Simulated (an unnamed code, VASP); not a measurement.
**Si2Mo: VASP beside the unnamed code**

```
CELL_PARAMETERS angstrom
9.65081 0.00000 0.00000
0.00000 9.65081 0.00000
-3.21694 -3.21694 7.87334
ATOMIC_POSITIONS crystal
Si 0.22164 0.22164 0.16493
Si 0.11169 0.11169 0.33507
Si 0.22164 0.22164 0.66493
Si 0.11169 0.11169 0.83507
Si 0.22164 0.55498 0.16493
Si 0.11169 0.44502 0.33507
Si 0.22164 0.55498 0.66493
Si 0.11169 0.44502 0.83507
Si 0.22164 0.88831 0.16493
Si 0.11169 0.77836 0.33507
Si 0.22164 0.88831 0.66493
Si 0.11169 0.77836 0.83507
Si 0.55498 0.22164 0.16493
Si 0.44502 0.11169 0.33507
Si 0.55498 0.22164 0.66493
Si 0.44502 0.11169 0.83507
Si 0.55498 0.55498 0.16493
Si 0.44502 0.44502 0.33507
Si 0.55498 0.55498 0.66493
Si 0.44502 0.44502 0.83507
Si 0.55498 0.88831 0.16493
Si 0.44502 0.77836 0.33507
Si 0.55498 0.88831 0.66493
Si 0.44502 0.77836 0.83507
Si 0.88831 0.22164 0.16493
Si 0.77836 0.11169 0.33507
Si 0.88831 0.22164 0.66493
Si 0.77836 0.11169 0.83507
Si 0.88831 0.55498 0.16493
Si 0.77836 0.44502 0.33507
Si 0.88831 0.55498 0.66493
Si 0.77836 0.44502 0.83507
Si 0.88831 0.88831 0.16493
Si 0.77836 0.77836 0.33507
Si 0.88831 0.88831 0.66493
Si 0.77836 0.77836 0.83507
Mo 0.00000 0.00000 0.00000
Mo 0.00000 0.00000 0.50000
Mo 0.00000 0.33333 0.00000
Mo 0.00000 0.33333 0.50000
Mo 0.00000 0.66667 0.00000
Mo 0.00000 0.66667 0.50000
Mo 0.33333 0.00000 0.00000
Mo 0.33333 0.00000 0.50000
Mo 0.33333 0.33333 0.00000
Mo 0.33333 0.33333 0.50000
Mo 0.33333 0.66667 0.00000
Mo 0.33333 0.66667 0.50000
Mo 0.66667 0.00000 0.00000
Mo 0.66667 0.00000 0.50000
Mo 0.66667 0.33333 0.00000
Mo 0.66667 0.33333 0.50000
Mo 0.66667 0.66667 0.00000
Mo 0.66667 0.66667 0.50000
```

Alike in both runs: task single point; functional PBE; k mesh 2 × 2 × 2; occupations methfessel-paxton of order 1, width 0.1 eV; no spin polarisation.

|  | VASP | unnamed code |
| --- | --- | --- |
| version | VASP 6.6.1 | unnamed code |
| potentials or method | VASP PAW PBE potentials, release 64 (Si, Mo_sv) | plane-wave PAW DFT |
| plane-wave cutoff (eV) | 520 | 420 |
| valence electrons in the cell | 396 | 396 |

|  | VASP | unnamed code | unnamed code less VASP |
| --- | --- | --- | --- |
| rms of the force components (eV/Å) | 0.015 | 0.014 | -0.0014 |

With one functional, cell and mesh, what is left measures potentials, basis and numerics.

The k mesh is coarse, so the values compare programs but aren't converged.

Run times:

- unnamed code: 17 s of wall time on 8 threads of an Intel Xeon at 2.5 GHz (Skylake/Cascade Lake), started by `dft run input.yaml --threads 8 --pin off --max-ram 19783MiB --backend cpu --events-out ev --progress --plain --runs-dir out`.

Each time is that of a single run on a shared host, so it is rough. A time includes anything else that the run computed. The unnamed code was a development build.
